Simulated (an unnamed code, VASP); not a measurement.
# Ti2B3: VASP beside the unnamed code

```
Ti B
1.0
     4.21617    0.00000    0.00000
     0.00000    4.21617    0.00000
     0.00000    0.00000    4.64302
Ti B
2 3
Direct
  0.00000 0.50000 0.50000
  0.50000 0.00000 0.50000
  0.50000 0.50000 0.00000
  0.50000 0.50000 0.33182
  0.50000 0.50000 0.66818
```

Alike in both runs: functional PBE; k mesh 10 × 10 × 8; occupations gaussian, width 0.1 eV; no spin polarisation.

The unnamed code relaxed the structure, and its values are those at the end. VASP's run is a single point on that final structure, the one shown.

|  | VASP | unnamed code |
| --- | --- | --- |
| version | VASP 6.6.1 | unnamed code |
| potentials or method | VASP PAW PBE potentials, release 64 (Ti_sv, B) | scalar-relativistic, plane waves, PAW |
| plane-wave cutoff (eV) | 520 | 420 |
| valence electrons in the cell | 33 | 33 |

```csv
,VASP,unnamed code,unnamed code less VASP
gap on the k mesh at the Fermi level (eV),none,none,-
pressure (GPa),0.0,0.0,-0.03
rms of the force components (eV/Å),0.008,0.000,-0.0082
```

A gap of «none» marks a metal or a gap that the smearing closes.

Run times:

- unnamed code: 90 s of wall time on 1 thread of an Intel Xeon at 2.5 GHz (Skylake/Cascade Lake), started by `dft run input.yaml --threads 1 --pin off --max-ram 2560MiB --backend cpu --events-out ev --progress --plain --runs-dir out`.

Each run was timed once on a shared host, so it is rough. The unnamed code's time covers its whole relaxation, of 4 steps. The unnamed code was a development build. These times show the scale of the cost.
